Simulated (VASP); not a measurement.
# CoNiO2 (P4/mmm) in VASP: a series of runs, part 2 of 2

VASP 6.6.1. Earlier steps stand in the parts before.

## 4. Single point, PBEsol, collinear spin, ferromagnetic start

This run uses another cell than the first one, of 10.17 Å³/atom.

Contents of INCAR:

```
SYSTEM = CoNiO2
  ALGO = Normal
  EDIFF = 1E-6
  ENCUT = 700
  GGA = PS
  GGA_COMPAT = .False.
  ISIF = 2
  ISMEAR = -1
  ISPIN = 2
  LASPH = .True.
  LCHARG = .True.
  LELF = .True.
  LMAXMIX = 4
  LORBIT = 11
  LREAL = .False.
  LVHAR = .True.
  LWAVE = .False.
  MAGMOM = 1 2 0 0
  NBANDS = 36
  NELM = 200
  PREC = Accurate
  SIGMA = 0.05
```

Contents of KPOINTS:

```
k-points
0
Gamma
  9 9 6
  0 0 0
```

Contents of POSCAR:

```
CoNiO2
1.0
    3.0734525779      0.0000000000      0.0000000000
    0.0000000000      3.0734525779      0.0000000000
    0.0000000000      0.0000000000      4.3050959259
Ni Co O
1 1 2
Direct
    0.0000000000      0.0000000000      0.0000000000
    0.5000000000      0.5000000000      0.5000000000
    0.0000000000      0.0000000000      0.5000000000
    0.5000000000      0.5000000000      0.0000000000
```

Potentials or basis: VASP PAW PBE potentials, release 64 (Ni_sv_GW, Co_sv, O).

On the command line:

```bash
cat potpaw_PBE.64/Ni_sv_GW/POTCAR potpaw_PBE.64/Co_sv/POTCAR potpaw_PBE.64/O/POTCAR > POTCAR
mpirun -np 1 vasp_std > vasp.out
```

OUTCAR:

```text
SYSTEM = CoNiO2
   EDIFF = 1E-6
   ENCUT = 700
   GGA = PS
   ISIF = 2
   ISMEAR = -1
   ISPIN = 2
   LASPH = .True.
   LORBIT = 11
   LREAL = .False.
   NELM = 200
   PREC = Accurate

 ion  position               nearest neighbor table
   1  0.000  0.000  0.000-   3 2.15   3 2.15   4 2.17   4 2.17   4 2.17   4 2.17
   2  0.500  0.500  0.500-   4 2.15   4 2.15   3 2.17   3 2.17   3 2.17   3 2.17
   3  0.000  0.000  0.500-   1 2.15   1 2.15   2 2.17   2 2.17   2 2.17   2 2.17
   4  0.500  0.500  0.000-   2 2.15   2 2.15   1 2.17   1 2.17   1 2.17   1 2.17

  LATTYP: Found a simple tetragonal cell.
 ALAT       =     3.0734525779
 C/A-ratio  =     1.4007360832

  Lattice vectors:

 A1 = (   3.0734525779,   0.0000000000,   0.0000000000)
 A2 = (   0.0000000000,   3.0734525779,   0.0000000000)
 A3 = (   0.0000000000,   0.0000000000,   4.3050959259)

Analysis of symmetry for initial positions (statically):
[... 2037 lines left out ...]
  Direction    XX          YY          ZZ          XY          YZ          ZX
  --------------------------------------------------------------------------------------
  -------------------------------------------------------------------------------------
  Total       -7.7385923     -7.7385923     -7.7205416      0.0000000      0.0000000     -0.0000000
  in kB     -304.8854389   -304.8854389   -304.1742764      0.0000000      0.0000000     -0.0000000
  external PRESSURE =    -304.6483847 kB  Pullay stress =       0.0000000 kB

 VOLUME and BASIS-vectors are now :
 -----------------------------------------------------------------------------
  energy-cutoff  :      700.00
  volume of cell :       40.67
      direct lattice vectors                 reciprocal lattice vectors
     3.073452578  0.000000000  0.000000000     0.325366985  0.000000000  0.000000000
     0.000000000  3.073452578  0.000000000     0.000000000  0.325366985  0.000000000
     0.000000000  0.000000000  4.305095926     0.000000000  0.000000000  0.232282861

 POSITION                                       TOTAL-FORCE (eV/Angst)
 -----------------------------------------------------------------------------------
      0.00000      0.00000      0.00000         0.000000      0.000000      0.000000
      1.53673      1.53673      2.15255         0.000000      0.000000      0.000000
      0.00000      0.00000      2.15255         0.000000      0.000000      0.000000
      1.53673      1.53673      0.00000         0.000000      0.000000      0.000000
 -----------------------------------------------------------------------------------
    total drift:                                0.000000      0.000000      0.000000

  FREE ENERGIE OF THE ION-ELECTRON SYSTEM (eV)
  ---------------------------------------------------
  free  energy   TOTEN  =       -26.3573435569 eV

  energy  without entropy=      -26.2989558385  energy(sigma->0) =      -26.32814970

 total charge

# of ion       s       p       d       f       tot
--------------------------------------------------
    1        2.134   6.160   7.849   0.007  16.150
    2        2.125   6.040   6.765   0.000  14.930
    3        1.559   3.297   0.000   0.000   4.856
    4        1.561   3.294   0.000   0.000   4.855
--------------------------------------------------
tot          7.380  18.790  14.615   0.007  40.791

 magnetization (x)

# of ion       s       p       d       f       tot
--------------------------------------------------
    1       -0.000  -0.000  -0.000   0.000  -0.000
    2        0.000   0.000   0.000   0.000   0.000
    3       -0.000  -0.000   0.000   0.000  -0.000
    4        0.000   0.000   0.000   0.000   0.000
--------------------------------------------------
tot          0.000  -0.000   0.000   0.000  -0.000
```

It took 19 min on 1 thread of AMD EPYC 7R43 (Zen 3), shared host; peak memory 0.37 GiB.

What came out:

- Free energy: -26.3573 eV
- Pressure: -30.5 GPa
- Net moment: 0.00 μB per cell
- Valence electrons inside the program's atomic spheres: Ni 16.15; Co 14.93; O 4.86

Levels at points of the mesh, in eV from the Fermi level:
Spin up:
```
           k point  band 21  band 22  band 23  band 24  band 25  band 26  band 27  band 28
(0.00, 0.00, 0.00)    -1.20    -1.17    -0.67    -0.35    -0.28    -0.28     1.01     5.92
(0.00, 0.00, 0.50)    -0.65    -0.65    -0.41    -0.20    -0.20     0.01     4.69     4.99
```
Spin down:
| k point | band 20 | band 21 | band 22 | band 23 | band 24 | band 25 | band 26 | band 27 | band 28 | band 29 |
| --- | --- | --- | --- | --- | --- | --- | --- | --- | --- | --- |
| (0.00, 0.00, 0.00) | -1.28 | -1.20 | -1.17 | -0.67 | -0.34 | -0.28 | -0.28 | 1.01 | 5.92 | 9.71 |
| (0.00, 0.00, 0.50) | -0.75 | -0.65 | -0.65 | -0.41 | -0.20 | -0.20 | 0.01 | 4.69 | 4.99 | 12.60 |

Caveat: the cell stands under tension; the moments typed at the start vanished in this run; the PAW data sets were made with another functional, which shifts forces and pressure a little; semilocal functionals often make such compounds metallic where correlation or magnetic order opens a gap, which also shifts bond lengths.

## 5. Single point, PBEsol, collinear spin, ferromagnetic start

Contents of INCAR:

```
SYSTEM = CoNiO2
ALGO     = Normal         ! electronic algorithm
EDIFF    = 1E-6           ! SCF threshold, eV
ENCUT    = 700            ! plane-wave cutoff, eV
GGA      = PS             ! functional
GGA_COMPAT= .False.      
ISIF     = 2              ! what is computed and relaxed
ISMEAR   = -1             ! smearing method
ISPIN    = 2              ! spin polarisation
LASPH    = .True.         ! aspherical terms in the spheres
LCHARG   = .True.         ! write CHGCAR
LELF     = .True.         ! ELF
LMAXMIX  = 4              ! l up to which the mixer works
LORBIT   = 11             ! projections on sites
LREAL    = .False.        ! projectors in reciprocal space
LVHAR    = .True.       
LWAVE    = .False.        ! write WAVECAR
MAGMOM   = 1.5 3 0 0      ! initial moments
NBANDS   = 36             ! bands
NELM     = 200            ! most SCF steps
NUPDOWN  = 4.5            ! fixed moment
PREC     = Accurate       ! precision mode
SIGMA    = 0.05           ! smearing width, eV
```

Contents of KPOINTS:

```
k-points
0
Gamma
  7 7 5
  0 0 0
```

Contents of POSCAR:

```
CoNiO2
1.0
    3.0143330000      0.0000000000      0.0000000000
    0.0000000000      3.0143330000      0.0000000000
    0.0000000000      0.0000000000      4.2222850000
Ni Co O
1 1 2
Direct
    0.0000000000      0.0000000000      0.0000000000
    0.5000000000      0.5000000000      0.5000000000
    0.0000000000      0.0000000000      0.5000000000
    0.5000000000      0.5000000000      0.0000000000
```

On the command line:

```bash
cat potpaw_PBE.64/Ni_sv_GW/POTCAR potpaw_PBE.64/Co_sv/POTCAR potpaw_PBE.64/O/POTCAR > POTCAR
mpirun -np 1 vasp_std > vasp.out
```

Wall time 4.6 min (1 thread of Intel Xeon Platinum 8259CL at 2.50GHz (Skylake/Cascade Lake), shared host); peak memory 0.28 GiB.

It converged, with:

```
Free energy                                           : -27.2460 eV
Pressure                                              : -12.6 GPa
Net moment                                            : 4.50 μB per cell
Site moments                                          : Ni +1.28; Co +2.52; O +0.29, +0.26 μB
Valence electrons inside the program's atomic spheres : Ni 16.15; Co 14.86; O 4.94, 4.92
```

Stress tensor (GPa, compression positive):
```
-13.29   0.00   0.00
  0.00 -13.29   0.00
  0.00   0.00 -11.26
```

Caveat: the cell stands under tension; the PAW data sets were made with another functional, which shifts forces and pressure a little; the total moment is fixed, so each spin has its own Fermi level and the state may be an excited one.

## 6. Single point, PBEsol, collinear spin, ferromagnetic start

This run uses another cell than the first one, of 9.78 Å³/atom.

Contents of INCAR:

```
PREC     = Accurate       # precision mode
ENCUT    = 700            # plane-wave cutoff, eV
EDIFF    = 1E-6           # SCF threshold, eV
ISMEAR   = -1             # smearing method
SIGMA    = 0.05           # smearing width, eV
LREAL    = F              # projectors in reciprocal space
LASPH    = T              # aspherical terms in the spheres
NELM     = 200            # most SCF steps
ALGO     = Normal         # electronic algorithm
ISIF     = 2              # what is computed and relaxed
LWAVE    = F              # write WAVECAR
LCHARG   = T              # write CHGCAR
ISPIN    = 2              # spin polarisation
MAGMOM   = 1 2 0 0        # initial moments
LORBIT   = 11             # projections on sites
LMAXMIX  = 4              # l up to which the mixer works
GGA      = PS             # functional
LELF     = T              # ELF
LVHAR    = T            
NBANDS   = 36             # bands
GGA_COMPAT= F
```

Contents of KPOINTS:

```
Automatic mesh
0
Gamma
  9 9 6
```

Contents of POSCAR:

```
CoNiO2
1.0
    3.0342960520      0.0000000000      0.0000000000
    0.0000000000      3.0342960520      0.0000000000
    0.0000000000      0.0000000000      4.2502479672
Ni Co O
1 1 2
Direct
    0.0000000000      0.0000000000      0.0000000000
    0.5000000000      0.5000000000      0.5000000000
    0.0000000000      0.0000000000      0.5000000000
    0.5000000000      0.5000000000      0.0000000000
```

Potentials or basis: VASP PAW PBE potentials, release 64 (Ni_sv_GW, Co_sv, O).

On the command line:

```bash
cat potpaw_PBE.64/Ni_sv_GW/POTCAR potpaw_PBE.64/Co_sv/POTCAR potpaw_PBE.64/O/POTCAR > POTCAR
mpirun -np 1 vasp_std > vasp.out
```

OUTCAR:

```text
PREC = Accurate
   ENCUT = 700
   EDIFF = 1E-6
   ISMEAR = -1
   LREAL = F
   LASPH = T
   NELM = 200
   ISIF = 2
   ISPIN = 2
   LORBIT = 11
   GGA = PS

 ion  position               nearest neighbor table
   1  0.000  0.000  0.000-   3 2.13   3 2.13   4 2.15   4 2.15   4 2.15   4 2.15
   2  0.500  0.500  0.500-   4 2.13   4 2.13   3 2.15   3 2.15   3 2.15   3 2.15
   3  0.000  0.000  0.500-   1 2.13   1 2.13   2 2.15   2 2.15   2 2.15   2 2.15
   4  0.500  0.500  0.000-   2 2.13   2 2.13   1 2.15   1 2.15   1 2.15   1 2.15

  LATTYP: Found a simple tetragonal cell.
 ALAT       =     3.0342960520
 C/A-ratio  =     1.4007360832

  Lattice vectors:

 A1 = (   3.0342960520,   0.0000000000,   0.0000000000)
 A2 = (   0.0000000000,   3.0342960520,   0.0000000000)
 A3 = (   0.0000000000,   0.0000000000,   4.2502479672)

Analysis of symmetry for initial positions (statically):
=====================================================================
 Subroutine PRICEL returns:
 Original cell was already a primitive cell.

 Routine SETGRP: Setting up the symmetry group for a
 simple tetragonal supercell.

 Subroutine GETGRP returns: Found 16 space group operations
 (whereof 16 operations were pure point group operations)
 out of a pool of 16 trial point group operations.

The static configuration has the point symmetry D_4h.

Analysis of symmetry for dynamics (positions and initial velocities):
=====================================================================
 Subroutine PRICEL returns:
 Original cell was already a primitive cell.

 Routine SETGRP: Setting up the symmetry group for a
 simple tetragonal supercell.

 Subroutine GETGRP returns: Found 16 space group operations
 (whereof 16 operations were pure point group operations)
 out of a pool of 16 trial point group operations.

The dynamic configuration has the point symmetry D_4h.

Analysis of structural, dynamic, and magnetic symmetry:
[... 169 lines left out ...]
 fundamental gap:      0.0067855815
 Fermi energy:         7.0678596368

 spin component 1

 k-point     1 :       0.0000    0.0000    0.0000
  band No.  band energies     occupation
      1     -95.5000      1.00000
      2     -87.1728      1.00000
      3     -56.0788      1.00000
      4     -56.0497      1.00000
      5     -56.0497      1.00000
      6     -50.6215      1.00000
[... 901 lines left out ...]
     34      21.8548      0.00000
     35      26.6899      0.00000

 [... further k-points ...]

 spin component 2

 k-point     1 :       0.0000    0.0000    0.0000
  band No.  band energies     occupation
      1     -95.4910      1.00000
      2     -87.1795      1.00000
      3     -56.0698      1.00000
      4     -56.0411      1.00000
      5     -56.0411      1.00000
      6     -50.6419      1.00000
[... 901 lines left out ...]
     34      21.8570      0.00000
     35      26.6901      0.00000

 [... further k-points ...]

 [bands above 35 left out]

------------------------ aborting loop because EDIFF is reached ----------------------------------------

  FORCE on cell =-STRESS in cart. coord.  units (eV):
  Direction    XX          YY          ZZ          XY          YZ          ZX
  --------------------------------------------------------------------------------------
  -------------------------------------------------------------------------------------
  Total       -6.1255665     -6.1255665     -6.0541599      0.0000000      0.0000000     -0.0000000
  in kB     -250.7995018   -250.7995018   -247.8758949      0.0000000      0.0000000     -0.0000000
  external PRESSURE =    -249.8249662 kB  Pullay stress =       0.0000000 kB

 VOLUME and BASIS-vectors are now :
 -----------------------------------------------------------------------------
  energy-cutoff  :      700.00
  volume of cell :       39.13
      direct lattice vectors                 reciprocal lattice vectors
     3.034296052  0.000000000  0.000000000     0.329565732  0.000000000  0.000000000
     0.000000000  3.034296052  0.000000000     0.000000000  0.329565732  0.000000000
     0.000000000  0.000000000  4.250247967     0.000000000  0.000000000  0.235280390

 POSITION                                       TOTAL-FORCE (eV/Angst)
 -----------------------------------------------------------------------------------
      0.00000      0.00000      0.00000         0.000000      0.000000      0.000000
      1.51715      1.51715      2.12512         0.000000      0.000000      0.000000
      0.00000      0.00000      2.12512         0.000000      0.000000      0.000000
      1.51715      1.51715      0.00000         0.000000      0.000000      0.000000
 -----------------------------------------------------------------------------------
    total drift:                                0.000000      0.000000      0.000000

  FREE ENERGIE OF THE ION-ELECTRON SYSTEM (eV)
  ---------------------------------------------------
  free  energy   TOTEN  =       -26.6263517430 eV

  energy  without entropy=      -26.5728297126  energy(sigma->0) =      -26.59959073

 total charge

# of ion       s       p       d       f       tot
--------------------------------------------------
    1        2.139   6.174   7.859   0.007  16.179
    2        2.130   6.046   6.771   0.000  14.947
    3        1.558   3.316   0.000   0.000   4.874
    4        1.560   3.313   0.000   0.000   4.873
--------------------------------------------------
tot          7.386  18.848  14.631   0.007  40.873

 magnetization (x)

# of ion       s       p       d       f       tot
--------------------------------------------------
    1        0.000   0.000   0.008   0.000   0.008
    2       -0.000  -0.000  -0.005   0.000  -0.005
    3        0.001   0.000   0.000   0.000   0.001
    4       -0.000   0.000   0.000   0.000   0.000
--------------------------------------------------
tot          0.000   0.001   0.002   0.000   0.004
```

OSZICAR:

```text
N       E                     dE             d eps       ncg     rms          rms(c)
DAV:   1     0.837718919855E+03    0.83772E+03   -0.29322E+04 13412   0.474E+03
DAV:   2     0.428481669703E+02   -0.79487E+03   -0.74818E+03 14264   0.121E+03
[... 31 lines left out ...]
DAV:  34    -0.266263325043E+02   -0.10564E-04   -0.16790E-05 13832   0.761E-02    0.289E-02
DAV:  35    -0.266263380879E+02   -0.55837E-05   -0.35825E-05 14036   0.190E-01    0.368E-02
DAV:  36    -0.266263400104E+02   -0.19225E-05   -0.39274E-06  6240   0.456E-02    0.387E-02
DAV:  37    -0.266263432193E+02   -0.32089E-05   -0.76065E-06  7652   0.584E-02    0.473E-02
DAV:  38    -0.266263526775E+02   -0.94583E-05   -0.39911E-05 12892   0.153E-01    0.655E-02
DAV:  39    -0.266263517430E+02    0.93450E-06   -0.35457E-06  6648   0.364E-02
   1 F= -.26626352E+02 E0= -.26599591E+02  d E =-.535220E-01  mag=     0.0036
```

It took 13 min on 1 thread of AMD EPYC 7R43 (Zen 3), shared host; peak memory 0.36 GiB.

Results:

| Quantity | Value |
| --- | --- |
| Free energy | -26.6264 eV |
| Pressure | -25.0 GPa |
| Net moment | 0.00 μB per cell |
| Valence electrons inside the program's atomic spheres | Ni 16.18; Co 14.95; O 4.87 |

Levels at points of the mesh, in eV from the Fermi level:
Spin up:
| k point | band 22 | band 23 | band 24 | band 25 | band 26 | band 27 |
| --- | --- | --- | --- | --- | --- | --- |
| (0.00, 0.00, 0.00) | -1.25 | -0.74 | -0.32 | -0.31 | -0.31 | 1.18 |
| (0.00, 0.00, 0.50) | -0.71 | -0.41 | -0.22 | -0.22 | 0.07 | 4.90 |
Spin down:
```
           k point  band 21  band 22  band 23  band 24  band 25  band 26  band 27  band 28
(0.00, 0.00, 0.00)    -1.28    -1.25    -0.69    -0.35    -0.31    -0.31     1.18     6.13
(0.00, 0.00, 0.50)    -0.70    -0.70    -0.40    -0.23    -0.23     0.03     4.90     5.21
```

Caveat: the cell stands under tension; the moments typed at the start vanished in this run; the PAW data sets were made with another functional, which shifts forces and pressure a little; semilocal functionals often make such compounds metallic where correlation or magnetic order opens a gap, which also shifts bond lengths. With open d or f shells a metallic result of PBEsol can be an artefact of self-interaction; +U or a hybrid may open a gap.

## 7. The runs side by side

```tsv
potentials or basis	fixed moment (μB)	k mesh	cutoff (eV)	pressure (GPa)	moment (μB)
VASP PAW PBE potentials, release 64 (Ni, Co, O)	-	9 × 9 × 6	520	-12.4	4.47
VASP PAW PBE potentials, release 64 (Ni_sv_GW, Co_sv, O)	2.2	7 × 7 × 5	700	-15.5	2.20
VASP PAW PBE potentials, release 64 (Ni_sv_GW, Co_sv, O)	4.5	7 × 7 × 5	700	-12.6	4.50
```

Alike in all rows: task single point; level PBEsol; spin collinear, ferromagnetic start; cell as given; smearing fermi-dirac 0.05 eV.

Caveats: the cell stands under tension; the PAW data sets were made with another functional, which shifts forces and pressure a little; the total moment is fixed, so each spin has its own Fermi level and the state may be an excited one (at least some runs); semilocal functionals often make such compounds metallic where correlation or magnetic order opens a gap, which also shifts bond lengths (at least some runs).

Total energies depend on the potentials used, so only differences within one code and one set of settings carry meaning.
